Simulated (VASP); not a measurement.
# Si3N4 (P6_3/m) in VASP: settings compared

The runs below take Si3N4 through electric field gradients, with PBE, r2SCAN.

Program: VASP 6.6.1. These are calculated values, not measurements. Logs are shortened: lines on timing, memory, paths and dates and some standing lists are left out, and cuts for length are marked.

### 1 The cell of the first run

Symmetry: P6_3/m, No. 176, hexagonal system. Conventional cell: a = 7.614 Å, b = 7.614 Å, c = 2.912 Å, α = 90.00°, β = 90.00°, γ = 120.00°. Si (site symmetry m) has 4 N at 1.72 to 1.75 Å within 2.3 Å. N (site symmetry -6) has 3 Si at 1.72 Å within 2.3 Å. N (site symmetry m) has 3 Si at 1.72 to 1.75 Å within 2.3 Å.

### 2 Electric field gradients, PBE

Contents of INCAR:

```
ALGO     = Normal         # electronic algorithm
EDIFF    = 1E-8           # SCF threshold, eV
ENCUT    = 520            # plane-wave cutoff, eV
GGA      = PE             # functional
ISIF     = 2              # what is computed and relaxed
ISMEAR   = -1             # smearing method
LASPH    = True           # aspherical terms in the spheres
LCHARG   = False          # write CHGCAR
LEFG     = True         
LREAL    = False          # projectors in reciprocal space
LWAVE    = False          # write WAVECAR
NBANDS   = 45             # bands
NELM     = 100            # most SCF steps
PREC     = Accurate       # precision mode
SIGMA    = 0.02           # smearing width, eV
```

Contents of KPOINTS:

```
k-points
0
Gamma
  4 4 9
```

Contents of POSCAR:

```
Si3N4
1.0
    7.6140000000      0.0000000000      0.0000000000
   -3.8070000000      6.5939174244      0.0000000000
    0.0000000000      0.0000000000      2.9123000000
Si N
6 8
Direct
    0.1799000000      0.7733000000      0.2500000000
    0.4066000000      0.1799000000      0.7500000000
    0.2267000000      0.4066000000      0.2500000000
    0.8201000000      0.2267000000      0.7500000000
    0.5934000000      0.8201000000      0.2500000000
    0.7733000000      0.5934000000      0.7500000000
    0.3333333333      0.6666666667      0.2500000000
    0.6666666667      0.3333333333      0.7500000000
    0.3356000000      0.0330000000      0.2500000000
    0.3026000000      0.3356000000      0.7500000000
    0.9670000000      0.3026000000      0.2500000000
    0.6644000000      0.9670000000      0.7500000000
    0.6974000000      0.6644000000      0.2500000000
    0.0330000000      0.6974000000      0.7500000000
```

Potentials or basis: VASP PAW PBE potentials, release 64 (Si, N).

Command:

```sh
$ cat potpaw_PBE.64/Si/POTCAR potpaw_PBE.64/N/POTCAR > POTCAR
$ mpirun -np 1 vasp_std > vasp.out
```

OUTCAR:

```text
EDIFF = 1E-8
   ENCUT = 520
   GGA = PE
   ISIF = 2
   ISMEAR = -1
   LASPH = True
   LREAL = False
   NELM = 100
   PREC = Accurate

 ion  position               nearest neighbor table
   1  0.180  0.773  0.250-   9 1.72   7 1.72  14 1.75  14 1.75   3 2.99   5 2.99   2 3.06   2 3.06
                             6 3.06   6 3.06
   2  0.407  0.180  0.750-  10 1.72   8 1.72   9 1.75   9 1.75   6 2.99   4 2.99   1 3.06   1 3.06
                             3 3.06   3 3.06
   3  0.227  0.407  0.250-  11 1.72   7 1.72  10 1.75  10 1.75   5 2.99   1 2.99   2 3.06   2 3.06
                             4 3.06   4 3.06
   4  0.820  0.227  0.750-  12 1.72   8 1.72  11 1.75  11 1.75   6 2.99   2 2.99   5 3.06   5 3.06
                             3 3.06   3 3.06
   5  0.593  0.820  0.250-  13 1.72   7 1.72  12 1.75  12 1.75   3 2.99   1 2.99   4 3.06   4 3.06
                             6 3.06   6 3.06
   6  0.773  0.593  0.750-  14 1.72   8 1.72  13 1.75  13 1.75   2 2.99   4 2.99   5 3.06   5 3.06
                             1 3.06   1 3.06
   7  0.333  0.667  0.250-   1 1.72   5 1.72   3 1.72
   8  0.667  0.333  0.750-   4 1.72   2 1.72   6 1.72
   9  0.336  0.033  0.250-   1 1.72   2 1.75   2 1.75
  10  0.303  0.336  0.750-   2 1.72   3 1.75   3 1.75
  11  0.967  0.303  0.250-   3 1.72   4 1.75   4 1.75
  12  0.664  0.967  0.750-   4 1.72   5 1.75   5 1.75
  13  0.697  0.664  0.250-   5 1.72   6 1.75   6 1.75
  14  0.033  0.697  0.750-   6 1.72   1 1.75   1 1.75

  LATTYP: Found a hexagonal cell.
 ALAT       =     7.6140000000
 C/A-ratio  =     0.3824927765

  Lattice vectors:

 A1 = (   7.6140000000,   0.0000000000,   0.0000000000)
 A2 = (  -3.8070000000,   6.5939174244,   0.0000000000)
 A3 = (   0.0000000000,   0.0000000000,   2.9123000000)

Analysis of symmetry for initial positions (statically):
=====================================================================
 Subroutine PRICEL returns:
 Original cell was already a primitive cell.

 Routine SETGRP: Setting up the symmetry group for a
 hexagonal supercell.

 Subroutine GETGRP returns: Found 12 space group operations
 (whereof  6 operations were pure point group operations)
 out of a pool of 24 trial point group operations.

The static configuration has the point symmetry S_6 .
 The point group associated with its full space group is C_6h.

Analysis of symmetry for dynamics (positions and initial velocities):
=====================================================================
 Subroutine PRICEL returns:
 Original cell was already a primitive cell.

 Routine SETGRP: Setting up the symmetry group for a
 hexagonal supercell.

 Subroutine GETGRP returns: Found 12 space group operations
 (whereof  6 operations were pure point group operations)
 out of a pool of 24 trial point group operations.

The dynamic configuration has the point symmetry S_6 .
 The point group associated with its full space group is C_6h.

 Subroutine INISYM returns: Found 12 space group operations
 (whereof  6 operations are pure point group operations),
 and found     1 'primitive' translations

----------------------------------------------------------------------------------------

                                     Primitive cell

  volume of cell :     146.2152

  direct lattice vectors                    reciprocal lattice vectors
     7.614000000  0.000000000  0.000000000     0.131337011  0.075827459  0.000000000
    -3.807000000  6.593917424  0.000000000     0.000000000  0.151654917  0.000000000
     0.000000000  0.000000000  2.912300000     0.000000000  0.000000000  0.343371219

  length of vectors
     7.614000000  7.614000000  2.912300000     0.151654917  0.151654917  0.343371219

  position of ions in fractional coordinates (direct lattice)
     0.179900000  0.773300000  0.250000000
     0.406600000  0.179900000  0.750000000
     0.226700000  0.406600000  0.250000000
     0.820100000  0.226700000  0.750000000
     0.593400000  0.820100000  0.250000000
     0.773300000  0.593400000  0.750000000
     0.333333333  0.666666667  0.250000000
[... 128 lines left out ...]

 number of electron      63.9999992 magnetization

 Free energy of the ion-electron system (eV)
  ---------------------------------------------------
  ext. energy  EPLUGINS =         0.00000000
  ---------------------------------------------------
  free energy    TOTEN  =      -114.41932334 eV

  energy without entropy =     -114.41932334  energy(sigma->0) =     -114.41932334

 E-fermi :   7.1807     XC(G=0): -10.7841

 val. band max:        6.7333034141   @ k =   0.0000   0.0000   0.1111
 cond. band min:      11.0372415017   @ k =   0.0000   0.0000   0.0000
 fundamental gap:      4.3039380875
 Fermi energy:         7.1807246453

 k-point     1 :       0.0000    0.0000    0.0000
  band No.  band energies     occupation
      1     -11.4738      2.00000
      2      -9.9818      2.00000
      3      -9.9818      2.00000
      4      -9.4176      2.00000
      5      -9.2549      2.00000
      6      -9.2549      2.00000
[... 929 lines left out ...]
     43      14.4048      0.00000
     44      14.5108      0.00000
 [bands above 44 left out]

------------------------ aborting loop because EDIFF is reached ----------------------------------------

  FORCE on cell =-STRESS in cart. coord.  units (eV):
  Direction    XX          YY          ZZ          XY          YZ          ZX
  --------------------------------------------------------------------------------------
  -------------------------------------------------------------------------------------
  Total        5.0732637      5.0732637      2.1518569      0.0000001      0.0000000      0.0000000
  in kB       55.5911336     55.5911336     23.5793315      0.0000008      0.0000000      0.0000000
  external PRESSURE =      44.9205329 kB  Pullay stress =       0.0000000 kB

 VOLUME and BASIS-vectors are now :
 -----------------------------------------------------------------------------
  energy-cutoff  :      520.00
  volume of cell :      146.22
      direct lattice vectors                 reciprocal lattice vectors
     7.614000000  0.000000000  0.000000000     0.131337011  0.075827459  0.000000000
    -3.807000000  6.593917424  0.000000000     0.000000000  0.151654917  0.000000000
     0.000000000  0.000000000  2.912300000     0.000000000  0.000000000  0.343371219

 POSITION                                       TOTAL-FORCE (eV/Angst)
 -----------------------------------------------------------------------------------
     -1.57419      5.09908      0.72808        -0.238088     -0.489433      0.000000
      2.41097      1.18625      2.18423         0.304818     -0.450907      0.000000
      0.17817      2.68109      0.72808         0.542905      0.038526      0.000000
      5.38119      1.49484      2.18423         0.238088      0.489433      0.000000
      1.39603      5.40767      0.72808        -0.304818      0.450907      0.000000
      3.62883      3.91283      2.18423        -0.542905     -0.038526      0.000000
     -0.00000      4.39594      0.72808         0.000000      0.000000     -0.000000
      3.80700      2.19797      2.18423         0.000000      0.000000     -0.000000
      2.42963      0.21760      0.72808        -0.435319      0.322932      0.000000
      1.02637      2.21292      2.18423        -0.497327     -0.215532      0.000000
      6.21074      1.99532      0.72808        -0.062007     -0.538463      0.000000
      1.37737      6.37632      2.18423         0.435319     -0.322932      0.000000
      2.78063      4.38100      0.72808         0.497327      0.215532      0.000000
     -2.40374      4.59860      2.18423         0.062007      0.538463      0.000000
 -----------------------------------------------------------------------------------
    total drift:                               -0.000000      0.000000     -0.000000

  FREE ENERGIE OF THE ION-ELECTRON SYSTEM (eV)
  ---------------------------------------------------
  free  energy   TOTEN  =      -114.4193233384 eV

  energy  without entropy=     -114.4193233383  energy(sigma->0) =     -114.41932334

 Electric field gradients (V/A^2)
---------------------------------------------------------------------
 ion       V_xx      V_yy      V_zz      V_xy      V_xz      V_yz
---------------------------------------------------------------------
   1      -2.373    -0.864     3.237     6.716     0.000    -0.000
   2      -7.058     3.821     3.237    -4.011    -0.000    -0.000
   3       4.575    -7.812     3.237    -2.705    -0.000    -0.000
   4      -2.373    -0.864     3.237     6.716    -0.000    -0.000
   5      -7.058     3.821     3.237    -4.011     0.000     0.000
   6       4.575    -7.812     3.237    -2.705    -0.000    -0.000
   7      22.794    22.794   -45.588     0.001     0.000     0.000
   8      22.794    22.794   -45.588     0.001     0.000    -0.000
   9     -47.647    21.952    25.696     0.033    -0.000     0.000
  10       4.523   -30.219    25.696   -30.154     0.000     0.000
  11       4.580   -30.276    25.696    30.120    -0.000     0.000
  12     -47.647    21.952    25.696     0.033    -0.000     0.000
  13       4.523   -30.219    25.696   -30.154     0.000    -0.000
  14       4.580   -30.276    25.696    30.120     0.000     0.000
---------------------------------------------------------------------

 Electric field gradients after diagonalization (V/A^2)
 (convention: |V_zz| > |V_xx| > |V_yy|)
----------------------------------------------------------------------
 ion       V_xx      V_yy      V_zz     asymmetry (V_yy - V_xx)/ V_zz
----------------------------------------------------------------------
   1       5.140     3.237    -8.377       0.227
   2       5.140     3.237    -8.377       0.227
   3       5.140     3.237    -8.377       0.227
   4       5.140     3.237    -8.377       0.227
   5       5.140     3.237    -8.377       0.227
   6       5.140     3.237    -8.377       0.227
   7      22.795    22.793   -45.588       0.000
   8      22.795    22.793   -45.588       0.000
   9      25.696    21.952   -47.647       0.079
  10      25.696    21.951   -47.647       0.079
  11      25.696    21.951   -47.647       0.079
  12      25.696    21.952   -47.647       0.079
  13      25.696    21.951   -47.647       0.079
  14      25.696    21.951   -47.647       0.079
----------------------------------------------------------------------

           NMR quadrupolar parameters

 Cq : quadrupolar parameter    Cq=e*Q*V_zz/h
 eta: asymmetry parameters     (V_yy - V_xx)/ V_zz
 Q  : nuclear electric quadrupole moment in mb (millibarn)
----------------------------------------------------------------------
 ion       Cq(MHz)       eta       Q (mb)
----------------------------------------------------------------------
   1      -0.020       0.227       1.000
   2      -0.020       0.227       1.000
   3      -0.020       0.227       1.000
   4      -0.020       0.227       1.000
   5      -0.020       0.227       1.000
   6      -0.020       0.227       1.000
   7      -0.110       0.000       1.000
   8      -0.110       0.000       1.000
   9      -0.115       0.079       1.000
  10      -0.115       0.079       1.000
  11      -0.115       0.079       1.000
  12      -0.115       0.079       1.000
  13      -0.115       0.079       1.000
  14      -0.115       0.079       1.000
----------------------------------------------------------------------
```

Run time: 2.1 min. Hardware: 1 thread of AMD EPYC 9R45 (Zen 5), shared host; peak memory 0.27 GiB.

Results:

```yaml
Free_energy: -114.4193 eV
Pressure: 4.5 GPa
Largest_force: 0.544 eV/Å
Band_gap_on_the_k_mesh: 4.30 eV (least direct gap 4.48 eV)
Largest_electric_field_gradient_by_atom: Si -8.4; N -45.6, -47.6 (each value once) V/Å²
```

Forces on the atoms (eV/Å):
```
Si  -0.238 -0.489  0.000
Si   0.305 -0.451  0.000
Si   0.543  0.039  0.000
Si   0.238  0.489  0.000
Si  -0.305  0.451  0.000
Si  -0.543 -0.039  0.000
N    0.000  0.000  0.000
N    0.000  0.000  0.000
N   -0.435  0.323  0.000
N   -0.497 -0.216  0.000
N   -0.062 -0.538  0.000
N    0.435 -0.323  0.000
N    0.497  0.216  0.000
N    0.062  0.538  0.000
```

Stress tensor (GPa, compression positive):
```
5.56 0.00 0.00
0.00 5.56 0.00
0.00 0.00 2.36
```

Electric field gradients, principal values (V/Å²):
```tsv
atom	least	middle	greatest (by size)
1 Si	3.237	5.140	-8.377
2 Si	3.237	5.140	-8.377
3 Si	3.237	5.140	-8.377
4 Si	3.237	5.140	-8.377
5 Si	3.237	5.140	-8.377
6 Si	3.237	5.140	-8.377
7 N	22.793	22.795	-45.588
8 N	22.793	22.795	-45.588
9 N	21.952	25.696	-47.647
10 N	21.951	25.696	-47.647
11 N	21.951	25.696	-47.647
12 N	21.952	25.696	-47.647
13 N	21.951	25.696	-47.647
14 N	21.951	25.696	-47.647
```

Caveat: the cell stands under pressure; without QUAD_EFG the Cq values of the log hold for a quadrupole moment of 1 mb, not for the nuclei. Expect the measured gap to be larger: semilocal functionals such as PBE lack the derivative discontinuity.

### 3 Electric field gradients, PBE

Contents of INCAR:

```
SYSTEM = Si3N4
  ALGO = Normal
  EDIFF = 1E-8
  ENCUT = 520
  GGA = PE
  ISIF = 2
  ISMEAR = -1
  LASPH = .True.
  LCHARG = .False.
  LEFG = .True.
  LREAL = .False.
  LWAVE = .False.
  NBANDS = 45
  NELECT = 65.0
  NELM = 80
  PREC = Accurate
  SIGMA = 0.02
```

Contents of KPOINTS:

```
k-points
0
Gamma
  4 4 9
  0 0 0
```

POSCAR is that of step 2.

Potentials or basis: VASP PAW PBE potentials, release 64 (Si, N).

Command:

```sh
$ cat potpaw_PBE.64/Si/POTCAR potpaw_PBE.64/N/POTCAR > POTCAR
$ mpirun -np 1 vasp_std > vasp.out
```

OUTCAR:

```text
SYSTEM = Si3N4
   EDIFF = 1E-8
   ENCUT = 520
   GGA = PE
   ISIF = 2
   ISMEAR = -1
   LASPH = .True.
   LREAL = .False.
   NELECT = 65.0
   NELM = 80
   PREC = Accurate

 ion  position               nearest neighbor table
   1  0.180  0.773  0.250-   9 1.72   7 1.72  14 1.75  14 1.75   3 2.99   5 2.99   2 3.06   2 3.06
                             6 3.06   6 3.06
   2  0.407  0.180  0.750-  10 1.72   8 1.72   9 1.75   9 1.75   6 2.99   4 2.99   1 3.06   1 3.06
                             3 3.06   3 3.06
   3  0.227  0.407  0.250-  11 1.72   7 1.72  10 1.75  10 1.75   5 2.99   1 2.99   2 3.06   2 3.06
                             4 3.06   4 3.06
   4  0.820  0.227  0.750-  12 1.72   8 1.72  11 1.75  11 1.75   6 2.99   2 2.99   5 3.06   5 3.06
                             3 3.06   3 3.06
   5  0.593  0.820  0.250-  13 1.72   7 1.72  12 1.75  12 1.75   3 2.99   1 2.99   4 3.06   4 3.06
                             6 3.06   6 3.06
   6  0.773  0.593  0.750-  14 1.72   8 1.72  13 1.75  13 1.75   2 2.99   4 2.99   5 3.06   5 3.06
                             1 3.06   1 3.06
   7  0.333  0.667  0.250-   1 1.72   5 1.72   3 1.72
[... 1235 lines left out ...]
   6       3.572     3.122    -6.694       0.067
   7      22.219    22.217   -44.436       0.000
   8      22.219    22.217   -44.436       0.000
   9      25.656    20.715   -46.372       0.107
  10      25.657    20.715   -46.372       0.107
  11      25.657    20.715   -46.372       0.107
  12      25.656    20.715   -46.372       0.107
  13      25.657    20.715   -46.372       0.107
  14      25.657    20.715   -46.372       0.107
----------------------------------------------------------------------

           NMR quadrupolar parameters

 Cq : quadrupolar parameter    Cq=e*Q*V_zz/h
 eta: asymmetry parameters     (V_yy - V_xx)/ V_zz
 Q  : nuclear electric quadrupole moment in mb (millibarn)
----------------------------------------------------------------------
 ion       Cq(MHz)       eta       Q (mb)
----------------------------------------------------------------------
   1      -0.016       0.067       1.000
   2      -0.016       0.067       1.000
   3      -0.016       0.067       1.000
   4      -0.016       0.067       1.000
   5      -0.016       0.067       1.000
   6      -0.016       0.067       1.000
   7      -0.107       0.000       1.000
   8      -0.107       0.000       1.000
   9      -0.112       0.107       1.000
  10      -0.112       0.107       1.000
  11      -0.112       0.107       1.000
  12      -0.112       0.107       1.000
  13      -0.112       0.107       1.000
  14      -0.112       0.107       1.000
----------------------------------------------------------------------
```

Wall time 1.9 min (1 thread of AMD EPYC 9R45 (Zen 5), shared host); peak memory 0.27 GiB.

Results:

```yaml
Free_energy: -103.0597 eV
Largest_force: 0.503 eV/Å
Largest_electric_field_gradient_by_atom: Si -6.7; N -44.4, -46.4 (each value once) V/Å²
```

Forces in eV/Å, atoms in the order of the input:
```
Si  -0.098 -0.402  0.000
Si   0.299 -0.286  0.000
Si   0.397  0.116  0.000
Si   0.098  0.402  0.000
Si  -0.299  0.286  0.000
Si  -0.397 -0.116  0.000
N    0.000  0.000  0.000
N    0.000  0.000  0.000
N   -0.447  0.231  0.000
N   -0.424 -0.272  0.000
N    0.024 -0.503  0.000
N    0.447 -0.231  0.000
N    0.424  0.272  0.000
N   -0.024  0.503  0.000
```

Electric field gradients, principal values (V/Å²):
```csv
atom,least,middle,greatest (by size)
1 Si,3.122,3.572,-6.694
2 Si,3.122,3.572,-6.694
3 Si,3.122,3.572,-6.694
4 Si,3.122,3.572,-6.694
5 Si,3.122,3.572,-6.694
6 Si,3.122,3.572,-6.694
7 N,22.217,22.219,-44.436
8 N,22.217,22.219,-44.436
9 N,20.715,25.656,-46.372
10 N,20.715,25.657,-46.372
11 N,20.715,25.657,-46.372
12 N,20.715,25.656,-46.372
13 N,20.715,25.657,-46.372
14 N,20.715,25.657,-46.372
```

Caveat: the cell carries a net charge on a neutralising background, which shifts energy and pressure; the cell is charged against a uniform background, so pressure and absolute levels hang on convention; without QUAD_EFG the Cq values of the log hold for a quadrupole moment of 1 mb, not for the nuclei; an odd number of electrons without spin polarisation forces a metal; a magnetic or distorted state may lie lower.

(Continued in part 2 of 2.)
